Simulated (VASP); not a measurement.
# SiO2 (P3_121) in VASP: single point with r2SCAN

Aim: the single point of SiO2 with r2SCAN.

Everything below comes from runs of VASP 6.6.1. Logs are shortened: lines on timing, memory, paths and dates and some standing lists are left out, and cuts for length are marked.

## (1) The cell of the first run

The structure is trigonal, space group P3_121 (No. 152). The conventional cell has a = 5.067 Å, b = 5.067 Å, c = 5.384 Å, α = 90.00°, β = 90.00°, γ = 120.00°. Si (site symmetry 2) has 4 O at 1.61 to 1.62 Å within 2.1 Å. Within 2.1 Å of O (site symmetry 1) lie 2 Si at 1.61 to 1.62 Å.

## (2) Single point, r2SCAN (epitaxial xy strain +3.0%)

POSCAR reads:

```
SiO2
1.0
    5.0671313585      0.0000000000      0.0000000000
   -2.5335656792      4.3882644808      0.0000000000
    0.0000000000      0.0000000000      5.3835149793
Si O
3 6
Direct
    0.5207796944      0.5207796944      0.0000000000
    0.0000000000      0.4792203056      0.6666666667
    0.4792203056      0.0000000000      0.3333333333
    0.2501576993      0.4174764483      0.7986123627
    0.5825235517      0.8326812511      0.1319456961
    0.1673187489      0.7498423007      0.4652790294
    0.4174764483      0.2501576993      0.2013876373
    0.7498423007      0.1673187489      0.5347209706
    0.8326812511      0.5825235517      0.8680543039
```

INCAR.step1 reads:

```
SYSTEM = SiO2
ALGO = Normal ; EDIFF = 1E-5
ENCUT = 660 ; GGA = PE
GGA_COMPAT = .FALSE. ; ISMEAR = 0
LASPH = .TRUE. ; LCHARG = .FALSE.
LREAL = .FALSE. ; LWAVE = .TRUE.
NBANDS = 34 ; NELM = 120
PREC = Accurate ; SIGMA = 0.01
```

INCAR.step2 reads:

```
SYSTEM = SiO2
ALGO = Normal ; EDIFF = 1E-6
ENCUT = 660 ; GGA_COMPAT = .FALSE.
ISIF = 2 ; ISMEAR = 0
ISTART = 1 ; LASPH = .TRUE.
LCHARG = .FALSE. ; LMIXTAU = .TRUE.
LREAL = .FALSE. ; LWAVE = .FALSE.
METAGGA = R2SCAN ; NBANDS = 34
NELM = 120 ; PREC = Accurate
SIGMA = 0.01
```

KPOINTS reads:

```
k-points
0
G
  6 6 6
  0 0 0
```

Potentials or basis: VASP PAW PBE potentials, release 64 (Si, O).

The run is started by

```bash
$ cat potpaw_PBE.64/Si/POTCAR potpaw_PBE.64/O/POTCAR > POTCAR
$ cp INCAR.step1 INCAR
$ mpirun -np 1 vasp_std > vasp.out
$ cp INCAR.step2 INCAR
$ mpirun -np 1 vasp_std > vasp.out
```

OUTCAR:

```text
SYSTEM = SiO2
   EDIFF = 1E-6
   ENCUT = 660
   ISIF = 2
   ISMEAR = 0
   ISTART = 1
   LASPH = .TRUE.
   LREAL = .FALSE.
   METAGGA = R2SCAN
   NELM = 120
   PREC = Accurate

 ion  position               nearest neighbor table
   1  0.521  0.521  0.000-   5 1.61   9 1.61   7 1.62   4 1.62   3 3.11   2 3.11   3 3.11   2 3.11

   2  0.000  0.479  0.667-   4 1.61   8 1.61   9 1.62   6 1.62   1 3.11   1 3.11   3 3.11   3 3.11

   3  0.479  0.000  0.333-   7 1.61   6 1.61   5 1.62   8 1.62   1 3.11   1 3.11   2 3.11   2 3.11

   4  0.250  0.417  0.799-   2 1.61   1 1.62
   5  0.583  0.833  0.132-   1 1.61   3 1.62
   6  0.167  0.750  0.465-   3 1.61   2 1.62
   7  0.417  0.250  0.201-   3 1.61   1 1.62
   8  0.750  0.167  0.535-   2 1.61   3 1.62
   9  0.833  0.583  0.868-   1 1.61   2 1.62

  LATTYP: Found a hexagonal cell.
 ALAT       =     5.0671313585
 C/A-ratio  =     1.0624384091

  Lattice vectors:

 A1 = (   5.0671313585,   0.0000000000,   0.0000000000)
 A2 = (  -2.5335656792,   4.3882644808,   0.0000000000)
 A3 = (   0.0000000000,   0.0000000000,   5.3835149793)

Analysis of symmetry for initial positions (statically):
=====================================================================
 Subroutine PRICEL returns:
 Original cell was already a primitive cell.

 Routine SETGRP: Setting up the symmetry group for a
 hexagonal supercell.

 Subroutine GETGRP returns: Found  6 space group operations
 (whereof  2 operations were pure point group operations)
 out of a pool of 24 trial point group operations.

The static configuration has the point symmetry C_2 .
 The point group associated with its full space group is D_3 .

Analysis of symmetry for dynamics (positions and initial velocities):
=====================================================================
 Subroutine PRICEL returns:
 Original cell was already a primitive cell.

 Routine SETGRP: Setting up the symmetry group for a
 hexagonal supercell.

 Subroutine GETGRP returns: Found  6 space group operations
 (whereof  2 operations were pure point group operations)
 out of a pool of 24 trial point group operations.

The dynamic configuration has the point symmetry C_2 .
 The point group associated with its full space group is D_3 .

 Subroutine INISYM returns: Found  6 space group operations
 (whereof  2 operations are pure point group operations),
 and found     1 'primitive' translations

----------------------------------------------------------------------------------------

                                     Primitive cell

  volume of cell :     119.7074

  direct lattice vectors                    reciprocal lattice vectors
     5.067131359  0.000000000  0.000000000     0.197350321  0.113940261  0.000000000
    -2.533565679  4.388264481  0.000000000     0.000000000  0.227880522  0.000000000
     0.000000000  0.000000000  5.383514979     0.000000000  0.000000000  0.185752246

  length of vectors
     5.067131359  5.067131358  5.383514979     0.227880522  0.227880522  0.185752246

  position of ions in fractional coordinates (direct lattice)
     0.520779694  0.520779694  0.000000000
     0.000000000  0.479220306  0.666666667
     0.479220306  0.000000000  0.333333333
     0.250157699  0.417476448  0.798612363
     0.582523552  0.832681251  0.131945696
     0.167318749  0.749842301  0.465279029
     0.417476448  0.250157699  0.201387637
     0.749842301  0.167318749  0.534720971
     0.832681251  0.582523552  0.868054304

  ion indices of the primitive-cell ions
   primitive index   ion index
                 1           1
                 2           2
                 3           3
                 4           4
                 5           5
                 6           6
                 7           7
                 8           8
                 9           9

----------------------------------------------------------------------------------------

 KPOINTS: k-points

Automatic generation of k-mesh.
 Grid dimensions read from file:
 generate k-points for:    6    6    6

 Generating k-lattice:

  Cartesian coordinates                     Fractional coordinates (reciprocal lattice)
     0.032891720  0.018990043  0.000000000     0.166666667  0.000000000  0.000000000
     0.000000000  0.037980087  0.000000000     0.000000000  0.166666667  0.000000000
     0.000000000  0.000000000  0.030958708     0.000000000  0.000000000  0.166666667

  Length of vectors
     0.037980087  0.037980087  0.030958708

  Shift w.r.t. Gamma in fractional coordinates (k-lattice)
     0.000000000  0.000000000  0.000000000

 Subroutine IBZKPT returns following result:
 ===========================================

 Found     34 irreducible k-points:

 Following reciprocal coordinates:
            Coordinates               Weight
  0.000000  0.000000  0.000000      1.000000
  0.166667  0.000000  0.000000      6.000000
  0.333333  0.000000  0.000000      6.000000
  0.500000  0.000000  0.000000      3.000000
  0.166667  0.166667  0.000000      6.000000
  0.333333  0.166667  0.000000     12.000000
[... 16 lines left out ...]
  0.500000  0.000000  0.333333      6.000000
  0.166667  0.166667  0.333333     12.000000
 [... further k-points ...]
   k-points           NKPTS =     34   k-points in BZ     NKDIM =     34   number of bands    NBANDS=     34
   number of dos      NEDOS =    301   number of ions     NIONS =      9
   total plane-waves  NPLWV =  84672
   dimension x,y,z NGX =    42 NGY =   42 NGZ =   48
   dimension x,y,z NGXF=    84 NGYF=   84 NGZF=   96
   ions per type =               3   6
   NGX,Y,Z   is equivalent  to a cutoff of  13.78, 13.78, 14.82 a.u.
   NGXF,Y,Z  is equivalent  to a cutoff of  27.56, 27.56, 29.65 a.u.
 SYSTEM =  SiO2
   PREC   = accura    normal or accurate (medium, high low for compatibility)
   ISTART =      1    job   : 0-new  1-cont  2-samecut
   ICHARG =      0    charge: 1-file 2-atom 10-const
   ISPIN  =      1    spin polarized calculation?
   LNONCOLLINEAR =      F non collinear calculations
   LSORBIT =      F    spin-orbit coupling
   LASPH  =      T    aspherical Exc in radial PAW
   ENCUT  =  660.0 eV  48.51 Ry    6.96 a.u.  10.61 10.61 11.28*2*pi/ulx,y,z
   NELM   =    120;   NELMIN=  2; NELMDL=  0     # of ELM steps
   EDIFF  = 0.1E-05   stopping-criterion for ELM
   LREAL  =      F    real-space projection
   EDIFFG = 0.1E-04   stopping-criterion for IOM
   NSW    =      0    number of steps for IOM
   IBRION =     -1    ionic relax: 0-MD 1-quasi-New 2-CG
   NFREE  =      0    steps in history (QN), initial steepest desc. (CG)
   ISIF   =      2    stress and relaxation
   ISYM   =      2    0-nonsym 1-usesym 2-fastsym
   POTIM  = 0.5000    time-step for ionic-motion
   TEBEG  =    0.0;   TEEND  =   0.0 temperature during run
   PSTRESS=    0.0 pullay stress
   NELECT =      48.0000    total number of electrons
   NUPDOWN=      -1.0000    fix difference up-down
   EMIN   =  10.00;   EMAX   =-10.00  energy-range for DOS
   EFERMI =   0.00;   METHOD = LEGACY
   ISMEAR =     0;   SIGMA  =   0.01  broadening in eV -4-tet -1-fermi 0-gaus
   EFERMI_NEDOS =   21; number of points for ismear=-14 and -15
   IALGO  =     38    algorithm
   IMIX   =      4    mixing-type and parameters
     AMIX     =   0.40;   BMIX     =  1.00
     AMIX_MAG =   1.60;   BMIX_MAG =  1.00
  volume/ion in A,a.u.               =      13.30        89.76
  Fermi-wavevector in a.u.,A,eV,Ry     =   1.207207  2.281290 19.828422  1.457348
  Thomas-Fermi vector in A             =   2.342851
   LORBIT       =      0    0 simple, 1 ext, 2 COOP (PROOUT), +10 PAW based schemes
   METAGGA = R2SCAN    functional components
   LHFCALC =     F    Hartree Fock is set to
   AEXX    =    0.0000 exact exchange contribution
   IVDW    =     0    specifies the selected vdW correction
   LEPSILON=     F    determine dielectric tensor
   LRPA    =     F    only Hartree local field effects (RPA)
 non-spin polarized calculation
 Gauss-broadening in eV      SIGMA  =   0.01
  energy-cutoff  :      660.00
  volume of cell :      119.71
 maximum number of plane-waves:      4641
   NGX = 21   NGY = 21   NGZ = 23

 number of electron      47.9999988 magnetization

 Free energy of the ion-electron system (eV)
  ---------------------------------------------------
  ext. energy  EPLUGINS =         0.00000000
  ---------------------------------------------------
  free energy    TOTEN  =       -89.43671627 eV

  energy without entropy =      -89.43671627  energy(sigma->0) =      -89.43671627

 E-fermi :   0.3035     XC(G=0):  -9.3800

 val. band max:        0.2225655536   @ k =   0.3333   0.3333   0.0000
 cond. band min:       6.6215993946   @ k =   0.0000   0.0000   0.0000
 fundamental gap:      6.3990338410
 Fermi energy:         0.3034674806

 k-point     1 :       0.0000    0.0000    0.0000
  band No.  band energies     occupation
      1     -20.1272      2.00000
      2     -18.6341      2.00000
      3     -18.6341      2.00000
      4     -18.1363      2.00000
      5     -18.0607      2.00000
      6     -18.0607      2.00000
[... 26 lines left out ...]
     33      14.1376      0.00000
     34      14.1381      0.00000

 k-point     2 :       0.1667    0.0000    0.0000
  band No.  band energies     occupation
      1     -20.0524      2.00000
      2     -18.7478      2.00000
      3     -18.6331      2.00000
      4     -18.1232      2.00000
      5     -18.0682      2.00000
      6     -18.0606      2.00000
[... 26 lines left out ...]
     33      13.8037      0.00000
     34      14.0494      0.00000

 k-point     3 :       0.3333    0.0000    0.0000
  band No.  band energies     occupation
      1     -19.8510      2.00000
      2     -19.0202      2.00000
      3     -18.6313      2.00000
      4     -18.1046      2.00000
      5     -18.0793      2.00000
      6     -18.0620      2.00000
[... 26 lines left out ...]
     33      13.4977      0.00000
     34      13.6911      0.00000

 k-point     4 :       0.5000    0.0000    0.0000
  band No.  band energies     occupation
      1     -19.6763      2.00000
      2     -19.2285      2.00000
      3     -18.6304      2.00000
      4     -18.0992      2.00000
      5     -18.0817      2.00000
      6     -18.0631      2.00000
[... 26 lines left out ...]
     33      13.1319      0.00000
     34      13.3533      0.00000

 k-point     5 :       0.1667    0.1667    0.0000
  band No.  band energies     occupation
      1     -19.9120      2.00000
      2     -18.9364      2.00000
      3     -18.6400      2.00000
      4     -18.1066      2.00000
      5     -18.0760      2.00000
      6     -18.0619      2.00000
[... 621 lines left out ...]
 k-point    22 :       0.0000    0.3333    0.3333
  band No.  band energies     occupation
      1     -19.7150      2.00000
      2     -19.2770      2.00000
      3     -18.5328      2.00000
      4     -18.1244      2.00000
      5     -18.0609      2.00000
      6     -18.0412      2.00000
[... 26 lines left out ...]
     33      12.9032      0.00000
     34      13.2823      0.00000

 k-point    23 :       0.5000    0.0000    0.3333
  band No.  band energies     occupation
      1     -19.6332      2.00000
      2     -19.2091      2.00000
      3     -18.7135      2.00000
      4     -18.1248      2.00000
      5     -18.0673      2.00000
      6     -18.0453      2.00000
[... 26 lines left out ...]
     33      12.7210      0.00000
     34      13.0033      0.00000

 k-point    24 :       0.1667    0.1667    0.3333
  band No.  band energies     occupation
      1     -19.7548      2.00000
      2     -19.2930      2.00000
      3     -18.4652      2.00000
      4     -18.1185      2.00000
      5     -18.0583      2.00000
      6     -18.0400      2.00000
[... 26 lines left out ...]
     33      13.0481      0.00000
     34      13.3812      0.00000

 [... further k-points ...]

------------------------ aborting loop because EDIFF is reached ----------------------------------------

  FORCE on cell =-STRESS in cart. coord.  units (eV):
  Direction    XX          YY          ZZ          XY          YZ          ZX
  --------------------------------------------------------------------------------------
  -------------------------------------------------------------------------------------
  Total       -1.9052881     -1.9052881     -0.0692339     -0.0000000      0.0000000      0.0000000
  in kB      -25.5005974    -25.5005974     -0.9266348     -0.0000000      0.0000000      0.0000000
  external PRESSURE =     -17.3092766 kB  Pullay stress =       0.0000000 kB

 VOLUME and BASIS-vectors are now :
 -----------------------------------------------------------------------------
  energy-cutoff  :      660.00
  volume of cell :      119.71
      direct lattice vectors                 reciprocal lattice vectors
     5.067131359  0.000000000  0.000000000     0.197350321  0.113940261  0.000000000
    -2.533565679  4.388264481  0.000000000     0.000000000  0.227880522  0.000000000
     0.000000000  0.000000000  5.383514979     0.000000000  0.000000000  0.185752246

 POSITION                                       TOTAL-FORCE (eV/Angst)
 -----------------------------------------------------------------------------------
      1.31943      2.28532      0.00000         0.007380      0.012783      0.000000
     -1.21414      2.10295      3.58901         0.007380     -0.012783      0.000000
      2.42827      0.00000      1.79450        -0.014761     -0.000000     -0.000000
      0.20988      1.83200      4.29934        -0.001408      0.015238      0.003191
      0.84207      3.65403      0.71033        -0.012493     -0.008839      0.003191
     -1.05195      3.29051      2.50484         0.013901     -0.006399      0.003191
      1.48162      1.09776      1.08417         0.013901      0.006399     -0.003191
      3.37564      0.73424      2.87868        -0.012493      0.008839     -0.003191
      2.74344      2.55627      4.67318        -0.001408     -0.015238     -0.003191
 -----------------------------------------------------------------------------------
    total drift:                                0.000001      0.000001      0.000000

  FREE ENERGIE OF THE ION-ELECTRON SYSTEM (eV)
  ---------------------------------------------------
  free  energy   TOTEN  =       -89.4367162678 eV

  energy  without entropy=      -89.4367162678  energy(sigma->0) =      -89.43671627
```

It took 12 min on 1 thread of Oxide Virtual Turin-like, shared host; peak memory 0.35 GiB.

What came out:

| Quantity | Value |
| --- | --- |
| Free energy | -89.4367 eV |
| Pressure | -1.7 GPa |
| Largest force | 0.016 eV/Å |
| Band gap on the k mesh | 6.40 eV (least direct gap 6.78 eV) |

Forces in eV/Å, atoms in the order of the input:
```
Si   0.007  0.013  0.000
Si   0.007 -0.013  0.000
Si  -0.015  0.000  0.000
O   -0.001  0.015  0.003
O   -0.012 -0.009  0.003
O    0.014 -0.006  0.003
O    0.014  0.006 -0.003
O   -0.012  0.009 -0.003
O   -0.001 -0.015 -0.003
```

Caveat: the cell differs from its parent crystal (epitaxial xy strain +3.0%); the PAW data sets were made with another functional, which shifts forces and pressure a little. A k mesh can miss the band edges.
